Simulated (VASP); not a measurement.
# TiO2 (I4_1/amd) in VASP: notebook

Runs on TiO2. Level: PBE. Tasks: single point.

Everything below comes from runs of VASP 6.6.1. Logs are shortened: lines on timing, memory, paths and dates and some standing lists are left out, and cuts for length are marked.

## 1. The cell of the first run

Symmetry: I4_1/amd, No. 141, tetragonal system. Conventional cell: a = 3.756 Å, b = 3.756 Å, c = 9.028 Å, α = 90.00°, β = 90.00°, γ = 90.00°. Within 2.5 Å of Ti (site symmetry -4m2) lie 6 O at 1.90 to 1.95 Å. Within 2.5 Å of O (site symmetry 2mm) lie 3 Ti at 1.90 to 1.95 Å and 2 O at 2.50 Å.

## 2. Single point, PBE (10.62 Å³/atom)

INCAR

```
ALGO     = Normal         # electronic algorithm
EDIFF    = 1E-6           # SCF threshold, eV
ENCUT    = 600            # plane-wave cutoff, eV
GGA      = PE             # functional
GGA_COMPAT= F            
ISIF     = 2              # what is computed and relaxed
ISMEAR   = 0              # smearing method
LASPH    = T              # aspherical terms in the spheres
LCHARG   = T              # write CHGCAR
LELF     = T              # ELF
LREAL    = F              # projectors in reciprocal space
LVHAR    = T            
LWAVE    = F              # write WAVECAR
NBANDS   = 33             # bands
NELM     = 120            # most SCF steps
PREC     = Accurate       # precision mode
SIGMA    = 0.02           # smearing width, eV
```

KPOINTS

```
k-points
0
Gamma
  10 10 10
```

POSCAR

```
TiO2
1.0
   -1.8781413212      1.8781413212      4.5141516850
    1.8781413212     -1.8781413212      4.5141516850
    1.8781413212      1.8781413212     -4.5141516850
Ti O
2 4
Direct
    0.0000000000      0.0000000000      0.0000000000
    0.7500000000      0.2500000000      0.5000000000
    0.2160017201      0.2160017201      0.0000000000
    0.9660017201      0.4660017201      0.5000000000
    0.5339982799      0.0339982799      0.5000000000
    0.7839982799      0.7839982799      0.0000000000
```

Potentials or basis: VASP PAW PBE potentials, release 64 (Ti_sv, O).

The run is started by

```sh
$ cat potpaw_PBE.64/Ti_sv/POTCAR potpaw_PBE.64/O/POTCAR > POTCAR
$ mpirun -np 1 vasp_std > vasp.out
```

OUTCAR:

```text
EDIFF = 1E-6
   ENCUT = 600
   GGA = PE
   ISIF = 2
   ISMEAR = 0
   LASPH = T
   LREAL = F
   NELM = 120
   PREC = Accurate

 ion  position               nearest neighbor table
   1  0.000  0.000  0.000-   5 1.90   4 1.90   5 1.90   4 1.90   3 1.95   6 1.95
   2  0.750  0.250  0.500-   6 1.90   3 1.90   6 1.90   3 1.90   4 1.95   5 1.95
   3  0.216  0.216  0.000-   2 1.90   2 1.90   1 1.95
   4  0.966  0.466  0.500-   1 1.90   1 1.90   2 1.95
   5  0.534  0.034  0.500-   1 1.90   1 1.90   2 1.95
   6  0.784  0.784  0.000-   2 1.90   2 1.90   1 1.95

  LATTYP: Found a body centered tetragonal cell.
 ALAT       =     3.7562826424
 C/A-ratio  =     2.4035207756

  Lattice vectors:

 A1 = (  -1.8781413212,   1.8781413212,   4.5141516850)
 A2 = (   1.8781413212,  -1.8781413212,   4.5141516850)
 A3 = (   1.8781413212,   1.8781413212,  -4.5141516850)

Analysis of symmetry for initial positions (statically):
=====================================================================
 Subroutine PRICEL returns:
 Original cell was already a primitive cell.

 Routine SETGRP: Setting up the symmetry group for a
 body centered tetragonal supercell.

 Subroutine GETGRP returns: Found 16 space group operations
 (whereof  8 operations were pure point group operations)
 out of a pool of 16 trial point group operations.

The static configuration has the point symmetry D_2d.
 The point group associated with its full space group is D_4h.

Analysis of symmetry for dynamics (positions and initial velocities):
=====================================================================
 Subroutine PRICEL returns:
 Original cell was already a primitive cell.

 Routine SETGRP: Setting up the symmetry group for a
 body centered tetragonal supercell.

 Subroutine GETGRP returns: Found 16 space group operations
 (whereof  8 operations were pure point group operations)
 out of a pool of 16 trial point group operations.

The dynamic configuration has the point symmetry D_2d.
 The point group associated with its full space group is D_4h.

 Subroutine INISYM returns: Found 16 space group operations
 (whereof  8 operations are pure point group operations),
 and found     1 'primitive' translations

----------------------------------------------------------------------------------------

                                     Primitive cell

  volume of cell :      63.6931

  direct lattice vectors                    reciprocal lattice vectors
    -1.878141321  1.878141321  4.514151685     0.000000000  0.266220648  0.110762782
     1.878141321 -1.878141321  4.514151685     0.266220648  0.000000000  0.110762782
     1.878141321  1.878141321 -4.514151685     0.266220648  0.266220648  0.000000000

  length of vectors
     5.237594398  5.237594398  5.237594398     0.288343246  0.288343246  0.376492851

  position of ions in fractional coordinates (direct lattice)
     0.000000000  0.000000000  0.000000000
     0.750000000  0.250000000  0.500000000
     0.216001720  0.216001720  0.000000000
     0.966001720  0.466001720  0.500000000
     0.533998280  0.033998280  0.500000000
     0.783998280  0.783998280  0.000000000

  ion indices of the primitive-cell ions
   primitive index   ion index
                 1           1
                 2           2
                 3           3
                 4           4
                 5           5
                 6           6

----------------------------------------------------------------------------------------

 KPOINTS: k-points

Automatic generation of k-mesh.
 Grid dimensions read from file:
 generate k-points for:   10   10   10

 Generating k-lattice:

  Cartesian coordinates                     Fractional coordinates (reciprocal lattice)
     0.000000000  0.026622065  0.011076278     0.100000000  0.000000000  0.000000000
     0.026622065  0.000000000  0.011076278     0.000000000  0.100000000  0.000000000
     0.026622065  0.026622065  0.000000000     0.000000000  0.000000000  0.100000000

  Length of vectors
     0.028834325  0.028834325  0.037649285

  Shift w.r.t. Gamma in fractional coordinates (k-lattice)
     0.000000000  0.000000000  0.000000000

 Subroutine IBZKPT returns following result:
 ===========================================

 Found    102 irreducible k-points:

 Following reciprocal coordinates:
            Coordinates               Weight
  0.000000  0.000000  0.000000      1.000000
  0.100000 -0.000000  0.000000      8.000000
  0.200000 -0.000000  0.000000      8.000000
  0.300000 -0.000000  0.000000      8.000000
  0.400000 -0.000000  0.000000      8.000000
  0.500000 -0.000000  0.000000      4.000000
[... 16 lines left out ...]
  0.300000  0.300000  0.000000      8.000000
  0.400000  0.300000  0.000000     16.000000
 [... further k-points ...]
   k-points           NKPTS =    102   k-points in BZ     NKDIM =    102   number of bands    NBANDS=     33
   number of dos      NEDOS =    301   number of ions     NIONS =      6
   total plane-waves  NPLWV =  74088
   dimension x,y,z NGX =    42 NGY =   42 NGZ =   42
   dimension x,y,z NGXF=    84 NGYF=   84 NGZF=   84
   ions per type =               2   4
   NGX,Y,Z   is equivalent  to a cutoff of  13.33, 13.33, 13.33 a.u.
   NGXF,Y,Z  is equivalent  to a cutoff of  26.66, 26.66, 26.66 a.u.
 SYSTEM =  unknown system
   PREC   = accura    normal or accurate (medium, high low for compatibility)
   ISTART =      0    job   : 0-new  1-cont  2-samecut
   ICHARG =      2    charge: 1-file 2-atom 10-const
   ISPIN  =      1    spin polarized calculation?
   LNONCOLLINEAR =      F non collinear calculations
   LSORBIT =      F    spin-orbit coupling
   LASPH  =      T    aspherical Exc in radial PAW
   ENCUT  =  600.0 eV  44.10 Ry    6.64 a.u.  10.46 10.46 10.46*2*pi/ulx,y,z
   NELM   =    120;   NELMIN=  2; NELMDL= -5     # of ELM steps
   EDIFF  = 0.1E-05   stopping-criterion for ELM
   LREAL  =      F    real-space projection
   EDIFFG = 0.1E-04   stopping-criterion for IOM
   NSW    =      0    number of steps for IOM
   IBRION =     -1    ionic relax: 0-MD 1-quasi-New 2-CG
   NFREE  =      0    steps in history (QN), initial steepest desc. (CG)
   ISIF   =      2    stress and relaxation
   ISYM   =      2    0-nonsym 1-usesym 2-fastsym
   POTIM  = 0.5000    time-step for ionic-motion
   TEBEG  =    0.0;   TEEND  =   0.0 temperature during run
   PSTRESS=    0.0 pullay stress
   NELECT =      48.0000    total number of electrons
   NUPDOWN=      -1.0000    fix difference up-down
   EMIN   =  10.00;   EMAX   =-10.00  energy-range for DOS
   EFERMI =   0.00;   METHOD = LEGACY
   ISMEAR =     0;   SIGMA  =   0.02  broadening in eV -4-tet -1-fermi 0-gaus
   EFERMI_NEDOS =   21; number of points for ismear=-14 and -15
   IALGO  =     38    algorithm
   IMIX   =      4    mixing-type and parameters
     AMIX     =   0.40;   BMIX     =  1.00
     AMIX_MAG =   1.60;   BMIX_MAG =  1.00
  volume/ion in A,a.u.               =      10.62        71.64
  Fermi-wavevector in a.u.,A,eV,Ry     =   1.489788  2.815290 30.197683  2.219467
  Thomas-Fermi vector in A             =   2.602652
   LORBIT       =      0    0 simple, 1 ext, 2 COOP (PROOUT), +10 PAW based schemes
   GGA     = PE    functional components
   LHFCALC =     F    Hartree Fock is set to
   AEXX    =    0.0000 exact exchange contribution
   IVDW    =     0    specifies the selected vdW correction
   LEPSILON=     F    determine dielectric tensor
   LRPA    =     F    only Hartree local field effects (RPA)
 non-spin polarized calculation
 Gauss-broadening in eV      SIGMA  =   0.02
  energy-cutoff  :      600.00
  volume of cell :       63.69
 maximum number of plane-waves:      2158
 NGX is ok and might be reduce to    42

 number of electron      48.0000004 magnetization

 Free energy of the ion-electron system (eV)
  ---------------------------------------------------
  ext. energy  EPLUGINS =         0.00000000
  ---------------------------------------------------
  free energy    TOTEN  =       -53.50545926 eV

  energy without entropy =      -53.50545926  energy(sigma->0) =      -53.50545926

 E-fermi :   4.2704     XC(G=0): -11.1261

 val. band max:        4.1333229865   @ k =   0.5000   0.5000   0.0000
 cond. band min:       6.0918885828   @ k =   0.0000   0.0000   0.0000
 fundamental gap:      1.9585655962
 Fermi energy:         4.2704126064

 k-point     1 :       0.0000    0.0000    0.0000
  band No.  band energies     occupation
      1     -52.2091      2.00000
      2     -52.1181      2.00000
      3     -28.7581      2.00000
      4     -28.4753      2.00000
      5     -28.4753      2.00000
      6     -28.3709      2.00000
[... 25 lines left out ...]
     32       9.5380      0.00000
     33      10.3349      0.00000

 k-point     2 :       0.1000   -0.0000    0.0000
  band No.  band energies     occupation
      1     -52.2072      2.00000
      2     -52.1195      2.00000
      3     -28.7554      2.00000
      4     -28.4920      2.00000
      5     -28.4768      2.00000
      6     -28.3766      2.00000
[... 25 lines left out ...]
     32       9.7527      0.00000
     33      10.1029      0.00000

 k-point     3 :       0.2000   -0.0000    0.0000
  band No.  band energies     occupation
      1     -52.2019      2.00000
      2     -52.1236      2.00000
      3     -28.7490      2.00000
      4     -28.5335      2.00000
      5     -28.4804      2.00000
      6     -28.3894      2.00000
[... 25 lines left out ...]
     32       9.9072      0.00000
     33      10.6026      0.00000

 k-point     4 :       0.3000   -0.0000    0.0000
  band No.  band energies     occupation
      1     -52.1944      2.00000
      2     -52.1295      2.00000
      3     -28.7420      2.00000
      4     -28.5829      2.00000
      5     -28.4844      2.00000
      6     -28.4001      2.00000
[... 673 lines left out ...]
     32      10.8193      0.00000
     33      10.8954      0.00000

 k-point    23 :       0.3000    0.3000    0.0000
  band No.  band energies     occupation
      1     -52.1760      2.00000
      2     -52.1445      2.00000
      3     -28.7154      2.00000
      4     -28.6534      2.00000
      5     -28.5257      2.00000
      6     -28.4569      2.00000
[... 25 lines left out ...]
     32      11.0815      0.00000
     33      11.8197      0.00000

 k-point    24 :       0.4000    0.3000    0.0000
  band No.  band energies     occupation
      1     -52.1704      2.00000
      2     -52.1488      2.00000
      3     -28.7227      2.00000
      4     -28.6789      2.00000
      5     -28.5264      2.00000
      6     -28.4776      2.00000
[... 25 lines left out ...]
     32      11.0995      0.00000
     33      12.0078      0.00000

 [... further k-points ...]

------------------------ aborting loop because EDIFF is reached ----------------------------------------

  FORCE on cell =-STRESS in cart. coord.  units (eV):
  Direction    XX          YY          ZZ          XY          YZ          ZX
  --------------------------------------------------------------------------------------
  -------------------------------------------------------------------------------------
  Total        7.3609533      7.3609533      7.3985565      0.0000000      0.0000000      0.0000000
  in kB      185.1620450    185.1620450    186.1079397      0.0000000      0.0000000      0.0000000
  external PRESSURE =     185.4773433 kB  Pullay stress =       0.0000000 kB

 VOLUME and BASIS-vectors are now :
 -----------------------------------------------------------------------------
  energy-cutoff  :      600.00
  volume of cell :       63.69
      direct lattice vectors                 reciprocal lattice vectors
    -1.878141321  1.878141321  4.514151685     0.000000000  0.266220648  0.110762782
     1.878141321 -1.878141321  4.514151685     0.266220648  0.000000000  0.110762782
     1.878141321  1.878141321 -4.514151685     0.266220648  0.266220648  0.000000000

 POSITION                                       TOTAL-FORCE (eV/Angst)
 -----------------------------------------------------------------------------------
      0.00000      0.00000      0.00000        -0.000000     -0.000000      0.000000
      0.00000      1.87814      2.25708        -0.000000     -0.000000     -0.000000
      0.00000      0.00000      1.95013         0.000000     -0.000000      0.025924
     -0.00000      1.87814      4.20720        -0.000000      0.000000      0.025924
      0.00000      1.87814      0.30695        -0.000000      0.000000     -0.025924
      0.00000      0.00000      7.07817         0.000000     -0.000000     -0.025924
 -----------------------------------------------------------------------------------
    total drift:                               -0.000000     -0.000000      0.000000

  FREE ENERGIE OF THE ION-ELECTRON SYSTEM (eV)
  ---------------------------------------------------
  free  energy   TOTEN  =       -53.5054592559 eV

  energy  without entropy=      -53.5054592559  energy(sigma->0) =      -53.50545926
```

Wall time 9.5 min (1 thread of Oxide Virtual Turin-like, shared host); peak memory 0.36 GiB.

What came out:

| Quantity | Value |
| --- | --- |
| Free energy | -53.5055 eV |
| Pressure | 18.5 GPa |
| Largest force | 0.026 eV/Å |
| Band gap on the k mesh | 1.96 eV (least direct gap 2.47 eV) |

Forces in eV/Å, atoms in the order of the input:
```
Ti   0.000  0.000  0.000
Ti   0.000  0.000  0.000
O    0.000  0.000  0.026
O    0.000  0.000  0.026
O    0.000  0.000 -0.026
O    0.000  0.000 -0.026
```

Caveat: the cell stands under pressure. A k mesh can miss the band edges.

## 3. Single point, PBE (10.97 Å³/atom)

This run uses another cell than the first one, of 10.97 Å³/atom.

INCAR

```
SYSTEM = TiO2
PREC = Accurate
ENCUT = 600
EDIFF = 1E-6
ISMEAR = 0
SIGMA = 0.02
LREAL = .FALSE.
LASPH = .TRUE.
NELM = 120
ALGO = Normal
ISIF = 2
LWAVE = .FALSE.
LCHARG = .TRUE.
GGA = PE
LELF = .TRUE.
LVHAR = .TRUE.
NBANDS = 33
GGA_COMPAT = .FALSE.
```

KPOINTS

```
Automatic mesh
0
G
  10 10 10
  0 0 0
```

POSCAR

```
TiO2
1.0
   -1.8837487340      1.8837487340      4.6352503788
    1.8837487340     -1.8837487340      4.6352503788
    1.8837487340      1.8837487340     -4.6352503788
Ti O
2 4
Direct
    0.0000000000      0.0000000000      0.0000000000
    0.7500000000      0.2500000000      0.5000000000
    0.2122218196      0.2122218196      0.0000000000
    0.9622218196      0.4622218196      0.5000000000
    0.5377781804      0.0377781804      0.5000000000
    0.7877781804      0.7877781804      0.0000000000
```

Potentials or basis: VASP PAW PBE potentials, release 64 (Ti_sv, O).

The run is started by

```sh
$ cat potpaw_PBE.64/Ti_sv/POTCAR potpaw_PBE.64/O/POTCAR > POTCAR
$ mpirun -np 1 vasp_std > vasp.out
```

Run time: 13 min. Hardware: 1 thread of Oxide Virtual Turin-like, shared host; peak memory 0.42 GiB.

It converged, with:

* Free energy: -53.7076 eV
* Pressure: 12.0 GPa
* Largest force: 0.021 eV/Å
* Band gap on the k mesh: 2.05 eV (least direct gap 2.47 eV)

Forces on the atoms (eV/Å):
```
Ti   0.000  0.000  0.000
Ti   0.000  0.000  0.000
O    0.000  0.000  0.021
O    0.000  0.000  0.021
O    0.000  0.000 -0.021
O    0.000  0.000 -0.021
```

Levels at points of the mesh, in eV from the valence-band top:
| k point | band 22 | band 23 | band 24 | band 25 | band 26 | band 27 |
| --- | --- | --- | --- | --- | --- | --- |
| (0.00, 0.00, 0.00) | -0.74 | -0.57 | -0.57 | 2.05 | 2.89 | 3.86 |
| (0.50, 0.00, 0.00) | -1.07 | -0.90 | -0.66 | 3.26 | 3.48 | 3.65 |
| (0.50, 0.50, 0.00) | -2.24 | 0.00 | 0.00 | 3.50 | 3.50 | 3.96 |
| (0.50, 0.50, 0.50) | -1.35 | -0.20 | -0.20 | 2.45 | 2.45 | 3.81 |

Caveat: the cell stands under pressure.

[end of part 1 of 3]
